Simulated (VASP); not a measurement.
# AlN in VASP: further runs, part 2 of 2

VASP 6.6.1.

## (4) Single point, PBE+D3(BJ)

INCAR

```
PREC = Accurate ; ENCUT = 520
EDIFF = 1E-6 ; ISMEAR = 0
SIGMA = 0.05 ; LREAL = False
LASPH = True ; NELM = 120
ALGO = Normal ; ISIF = 2
LWAVE = False ; LCHARG = False
LDIPOL = True ; IDIPOL = 3
DIPOL = 0.5 0.5 0.211 ; GGA = PE
IVDW = 12 ; NBANDS = 26
GGA_COMPAT = False ; NELMDL = -8
```

KPOINTS

```
Automatic mesh
0
Gamma
  6 6 1
```

POSCAR

```
AlN
1.0
    6.2421700920      0.0000000000      0.0000000000
   -3.1210850460      5.4058778744      0.0000000000
    0.0000000000      0.0000000000     18.9500000000
Al N
4 4
Direct
    0.1666666667      0.3333333333      0.2110817942
    0.1666666667      0.8333333333      0.2110817942
    0.6666666667      0.3333333333      0.2110817942
    0.6666666667      0.8333333333      0.2110817942
    0.3333333333      0.1666666667      0.2110817942
    0.3333333333      0.6666666667      0.2110817942
    0.8333333333      0.1666666667      0.2110817942
    0.8333333333      0.6666666667      0.2110817942
```

Started as:

```console
$ cat potpaw_PBE.64/Al/POTCAR potpaw_PBE.64/N/POTCAR > POTCAR
$ mpirun -np 1 vasp_std > vasp.out
```

Wall time 4.5 min (1 thread of Intel Xeon (Emerald Rapids), shared host); peak memory 0.72 GiB.

It converged, with:

| Quantity | Value |
| --- | --- |
| Free energy | -56.2143 eV |
| Band gap on the k mesh | 2.92 eV |
| Dispersion energy per atom | -0.093 eV |

Levels at points of the mesh, in eV from the valence-band top:
| k point | band 14 | band 15 | band 16 | band 17 | band 18 | band 19 |
| --- | --- | --- | --- | --- | --- | --- |
| (0.00, 0.00, 0.00) | -0.29 | -0.29 | -0.29 | 2.92 | 4.89 | 5.32 |
| (0.50, 0.00, 0.00) | -1.10 | -0.35 | -0.35 | 4.53 | 4.53 | 5.69 |

## (5) Single point, PBE+D3(BJ)

This run uses another cell than the first one.

INCAR

```
PREC = Accurate
ENCUT = 520
EDIFF = 1E-6
ISMEAR = 0
SIGMA = 0.05
LREAL = False
LASPH = True
NELM = 120
ALGO = Normal
ISIF = 2
LWAVE = False
LCHARG = False
LDIPOL = True
IDIPOL = 3
DIPOL = 0.5 0.5 0.257
GGA = PE
IVDW = 12
NBANDS = 11
GGA_COMPAT = False
NELMDL = -8
```

KPOINTS

```
regular mesh
0
Gamma
  9 9 1
```

POSCAR

```
AlN
1.0
    3.1210850423      0.0000000000      0.0000000000
   -1.5605425212      2.7029389340      0.0000000000
    0.0000000000      0.0000000000     17.5000000000
Al N
1 1
Direct
    0.3333333333      0.6666666667      0.2571428571
    0.6666666667      0.3333333333      0.2571428571
```

Potentials or basis: VASP PAW PBE potentials, release 64 (Al, N).

Started as:

```console
$ cat potpaw_PBE.64/Al/POTCAR potpaw_PBE.64/N/POTCAR > POTCAR
$ mpirun -np 1 vasp_std > vasp.out
```

OUTCAR:

```text
PREC = Accurate
   ENCUT = 520
   EDIFF = 1E-6
   ISMEAR = 0
   LREAL = False
   LASPH = True
   NELM = 120
   ISIF = 2
   GGA = PE
   IVDW = 12
   NELMDL = -8
 IVDW          = 12

 ion  position               nearest neighbor table
   1  0.333  0.667  0.257-   2 1.80   2 1.80   2 1.80
   2  0.667  0.333  0.257-   1 1.80   1 1.80   1 1.80

  LATTYP: Found a hexagonal cell.
 ALAT       =     3.1210850423
 C/A-ratio  =     5.6070244043

  Lattice vectors:

 A1 = (   3.1210850423,   0.0000000000,   0.0000000000)
 A2 = (  -1.5605425212,   2.7029389340,   0.0000000000)
[... 352 lines left out ...]

  FORCE on cell =-STRESS in cart. coord.  units (eV):
  Direction    XX          YY          ZZ          XY          YZ          ZX
  --------------------------------------------------------------------------------------
  -------------------------------------------------------------------------------------
  Total      -0.01569    -0.01569    -0.01304     0.00000     0.00000     0.00000
  in kB      -0.17027    -0.17027    -0.14150     0.00000     0.00000     0.00000
  external pressure =       -0.16 kB  Pullay stress =        0.00 kB

 VOLUME and BASIS-vectors are now :
 -----------------------------------------------------------------------------
  energy-cutoff  :      520.00
  volume of cell :      147.63
      direct lattice vectors                 reciprocal lattice vectors
     3.121085042  0.000000000  0.000000000     0.320401395  0.184983831  0.000000000
    -1.560542521  2.702938934  0.000000000     0.000000000  0.369967663  0.000000000
     0.000000000  0.000000000 17.500000000     0.000000000  0.000000000  0.057142857

 POSITION                                       TOTAL-FORCE (eV/Angst)
 -----------------------------------------------------------------------------------
     -0.00000      1.80196      4.50000         0.000000     -0.000000      0.000000
      1.56054      0.90098      4.50000        -0.000000      0.000000     -0.000000
 -----------------------------------------------------------------------------------
    total drift:                               -0.000001      0.000000     -0.000041

  FREE ENERGIE OF THE ION-ELECTRON SYSTEM (eV)
  ---------------------------------------------------
  free  energy   TOTEN  =       -14.0536534519 eV

  energy  without entropy=      -14.0536534519  energy(sigma->0) =      -14.05365345

 vacuum level on the upper side and lower side of the slab         1.505         1.503
```

OSZICAR:

```text
N       E                     dE             d eps       ncg     rms          rms(c)
DAV:   1     0.528071657300E+02    0.52807E+02   -0.27378E+03   264   0.495E+02
DAV:   2    -0.812238943931E+01   -0.60930E+02   -0.53549E+02   365   0.109E+02
DAV:   3    -0.176046005695E+02   -0.94822E+01   -0.94514E+01   347   0.543E+01
[... 15 lines left out ...]
DAV:  19    -0.138683405575E+02   -0.18788E-03   -0.90517E-05   304   0.434E-02    0.107E-02
DAV:  20    -0.138683845960E+02   -0.44038E-04   -0.15371E-05   338   0.193E-02    0.463E-03
DAV:  21    -0.138684136648E+02   -0.29069E-04   -0.31707E-06   303   0.669E-03    0.217E-03
DAV:  22    -0.138684184961E+02   -0.48313E-05   -0.80421E-07   321   0.426E-03    0.806E-04
DAV:  23    -0.138684193187E+02   -0.82256E-06   -0.15570E-07   301   0.196E-03
   1 F= -.14053653E+02 E0= -.14053653E+02  d E =-.935179E-14
```

Wall time 23 s (1 thread of Intel Xeon 8481C, shared host); peak memory 0.26 GiB.

Results:

* Free energy: -14.0537 eV
* Band gap on the k mesh: 2.92 eV (least direct gap 3.63 eV)
* Dispersion energy per atom: -0.093 eV

## (6) Overview

| cell | k mesh | smearing | gap on the mesh (eV) |
| --- | --- | --- | --- |
| a = 3.121, b = 3.121, c = 28.000 Å, angles 90.0, 90.0, 120.0°, 2 atoms, atomic positions A | 9 × 9 × 1 | gaussian 0.1 eV | 2.92 |
| a = 3.121, b = 3.121, c = 28.000 Å, angles 90.0, 90.0, 120.0°, 2 atoms, atomic positions A | 9 × 9 × 1 | gaussian 0.02 eV | 2.92 |
| a = 6.242, b = 6.242, c = 18.950 Å, angles 90.0, 90.0, 120.0°, 8 atoms, atomic positions B | 6 × 6 × 1 | gaussian 0.05 eV | 2.92 |
| a = 3.121, b = 3.121, c = 17.500 Å, angles 90.0, 90.0, 120.0°, 2 atoms, atomic positions A | 9 × 9 × 1 | gaussian 0.05 eV | 2.92 |

Alike in all rows: task single point; level PBE+D3(BJ); potentials or basis VASP PAW PBE potentials, release 64 (Al, N); no spin polarisation; cutoff (eV) 520.

Total energies depend on the potentials used, so only differences within one code and one set of settings carry meaning.
